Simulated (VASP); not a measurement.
Input of a VASP 6.6.1 run:

Contents of INCAR:

```
SYSTEM = Ta3N
PREC = Accurate
ENCUT = 520
EDIFF = 1E-6
ISMEAR = 0
SIGMA = 0.1
LREAL = .FALSE.
LASPH = .TRUE.
NELM = 80
ALGO = Normal
ISIF = 2
LWAVE = .FALSE.
LCHARG = .FALSE.
LDIPOL = .TRUE.
IDIPOL = 3
DIPOL = 0.5 0.5 0.358
GGA = PE
NBANDS = 27
```

Contents of KPOINTS:

```
regular mesh
0
G
  10 10 1
  0 0 0
```

Contents of POSCAR:

```
Ta3N
1.0
    2.8743098524      0.0000000000      0.0000000000
   -0.9581032841      2.7099253172      0.0000000000
    0.0000000000      0.0000000000     20.0266897040
Ta N
3 1
Direct
    0.5000000000      0.5000000000      0.1997334587
    0.0000000000      0.0000000000      0.3127671377
    0.5000000000      0.5000000000      0.4257663064
    0.8333333333      0.8333333333      0.4956065059
```

Potentials or basis: VASP PAW PBE potentials, release 64 (Ta_pv, N).

The run is started by

```bash
$ cat potpaw_PBE.64/Ta_pv/POTCAR potpaw_PBE.64/N/POTCAR > POTCAR
$ mpirun -np 1 vasp_std > vasp.out
```

(1) Predict the largest force.

(2) What does it give for the band gap on the k mesh?

Answers

(1) 3.395 eV/Å.

(2) zero (bands 19 and 20 overlap by 0.98 eV).

Caveat: spin-orbit coupling is left out, which moves the levels of the heavy elements.

Timing: the PBE single point behind this (4 atoms in its input) took 4.7 min (wall time) on one MPI rank of Intel Xeon 6975P-C (Granite Rapids). The host was shared, so the time is rough.
